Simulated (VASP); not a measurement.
Wanted: the native input for a VASP 6.6.1 run.

```yaml
Task: single point
Functional: PBE
Potentials_or_basis: VASP PAW PBE potentials, release 64 (Zr_sv, In_d, Te)
Cutoff: 500 eV
k_mesh: 4 × 4 × 2
Occupations: gaussian, width 0.2 eV
Spin: no spin polarisation
Dipole_correction: no
Further_INCAR_settings: ALGO = Normal; EDIFF = 1e-06; NBANDS = 33
```

The structure of ZrIn2Te2 lies in POSCAR:

```
ZrIn2Te2
1.0
    5.4955798969      0.0000000034      0.0000000000
   -2.7477899514      4.7593117975      0.0000000000
    0.0000000000      0.0000000000      5.6984284353
Zr In Te
1 2 2
Direct
    0.0000000000      0.0000000000      0.5000000000
    0.6666666667      0.3333333333      0.7431831174
    0.6666666667      0.3333333333      0.2568168826
    0.3333333333      0.6666666667      0.0000000000
    0.0000000000      0.0000000000      0.0000000000
```

The cell was generated, and may not be a known phase.

These files were run (other wordings do the same):

INCAR

```
SYSTEM = ZrIn2Te2
PREC = Accurate
ENCUT = 500
EDIFF = 1E-6
ISMEAR = 0
SIGMA = 0.2
LREAL = .FALSE.
LASPH = .TRUE.
NELM = 120
ALGO = Normal
ISIF = 2
LWAVE = .FALSE.
LCHARG = .FALSE.
GGA = PE
NBANDS = 33
GGA_COMPAT = .FALSE.
```

KPOINTS

```
Automatic mesh
0
G
  4 4 2
  0 0 0
```

Potentials or basis: VASP PAW PBE potentials, release 64 (Zr_sv, In_d, Te).

Run with:

```console
$ cat potpaw_PBE.64/Zr_sv/POTCAR potpaw_PBE.64/In_d/POTCAR potpaw_PBE.64/Te/POTCAR > POTCAR
$ mpirun -np 1 vasp_std > vasp.out
```

It gave:

```
Pressure               : 0.2 GPa
Largest force          : 0.064 eV/Å
Band gap on the k mesh : zero (bands 25 and 26 overlap by 0.97 eV)
```

Caveat: the k points lie up to 0.55 Å⁻¹ apart, too coarse for converged energies and pressures of a metal; spin-orbit coupling is left out, which moves the levels of the heavy elements.

It took 66 s on 1 thread of Intel(R) Xeon(R) Processor (Emerald Rapids), with other jobs on the host, peak memory 0.25 GiB.
